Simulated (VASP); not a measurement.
Input of a VASP 6.6.1 run:

The input POSCAR:

```
MgO
1.0
    2.0350094275      0.0000000000      0.0000000000
    0.0000000000      2.0350094275      0.0000000000
    0.0000000000      0.0000000000      2.0350094275
Mg O
1 1
Direct
    0.0000000000      0.0000000000      0.0000000000
    0.5000000000      0.5000000000      0.5000000000
```

File INCAR.step1:

```
SYSTEM = MgO
PREC = Accurate
ENCUT = 660
ISMEAR = 0
SIGMA = 0.01
LREAL = .FALSE.
LASPH = .TRUE.
NELM = 120
NBANDS = 11
GGA = PE
ALGO = Normal
EDIFF = 1E-5
LWAVE = .TRUE.
LCHARG = .FALSE.
GGA_COMPAT = .FALSE.
```

INCAR.step2

```
SYSTEM = MgO
PREC = Accurate
ENCUT = 660
EDIFF = 1E-6
ISMEAR = 0
SIGMA = 0.01
LREAL = .FALSE.
LASPH = .TRUE.
NELM = 120
ALGO = Normal
ISIF = 2
LWAVE = .FALSE.
LCHARG = .FALSE.
METAGGA = R2SCAN
LMIXTAU = .TRUE.
NBANDS = 11
ISTART = 1
GGA_COMPAT = .FALSE.
```

File KPOINTS:

```
regular mesh
0
G
  12 12 12
  0 0 0
```

Potentials or basis: VASP PAW PBE potentials, release 64 (Mg, O).

Launch:

```sh
$ cat potpaw_PBE.64/Mg/POTCAR potpaw_PBE.64/O/POTCAR > POTCAR
$ cp INCAR.step1 INCAR
$ mpirun -np 1 vasp_std > vasp.out
$ cp INCAR.step2 INCAR
$ mpirun -np 1 vasp_std > vasp.out
```

Question: Predict the band gap on the k mesh.

Answer: 8.95 eV.

Question: What does it give for the pressure?

Answer: 573.7 GPa.

Caveat: the cell stands under pressure; the PAW data sets were made with another functional, which shifts forces and pressure a little. A k mesh can miss the band edges.

Time and hardware: the r2SCAN single point behind this (2 atoms in its input) took 32 s of wall time on one MPI rank of Intel Xeon Platinum 8259CL (Skylake/Cascade Lake). The host was shared with other jobs.
